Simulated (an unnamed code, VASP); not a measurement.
**Ge2SbO3: VASP beside the unnamed code**

```
Ge Sb O
1.0
     3.38621    1.95503    5.37632
    -3.38621    1.95503    5.37632
     0.00000   -3.91006    5.37632
Ge Sb O
2 1 3
Direct
  0.25860 0.25860 0.25860
  0.74140 0.74140 0.74140
  0.50000 0.50000 0.50000
  0.00000 0.00000 0.50000
  0.50000 0.00000 0.00000
  0.00000 0.50000 0.00000
```

Alike in both runs: task single point; functional PBE; k mesh 3 × 3 × 3; occupations gaussian, width 0.1 eV; no spin polarisation.

|  | VASP | unnamed code |
| --- | --- | --- |
| version | VASP 6.6.1 | unnamed code |
| potentials or method | VASP PAW PBE potentials, release 64 (Ge_d, Sb, O) | scalar-relativistic, plane waves, PAW |
| plane-wave cutoff (eV) | 520 | 420 |
| valence electrons in the cell | 51 | 61 |

The unnamed code gave:

| Item | Value |
| --- | --- |
| gap on the k mesh at the Fermi level (eV) | none |
| pressure (GPa) | -12.1 |
| traceless stress, the component that is largest in VASP (GPa) | 1.00 |
| rms of the force components (eV/Å) | 1.459 |

What did VASP give for the same quantities?

gap on the k mesh at the Fermi level (eV): none; pressure (GPa): -12.2; traceless stress, the component that is largest in VASP (GPa): 0.99; rms of the force components (eV/Å): 1.454.

Atom by atom the forces differ by 0.005 eV/Å (rms over components). A gap of «none» marks a metal or a gap that the smearing closes. With one functional, cell and mesh, what is left measures potentials, basis and numerics. VASP's potentials hold 51 valence electrons a cell and the unnamed code's 61, so a difference there can come from the potentials and not from the codes.

The k mesh is coarse, so the values compare programs but aren't converged. Spin-orbit coupling is off throughout.

How long it took:

- unnamed code: 2.6 s of wall time on 1 thread of an Intel Xeon 6975P-C (Granite Rapids), started by `dft run input.yaml --threads 1 --pin off --max-ram 2560MiB --backend cpu --events-out ev --progress --plain --runs-dir out`.

Each time is that of a single run on a host shared with other jobs, which can slow it. A run may also have computed things that aren't shown. The unnamed code was a development build.
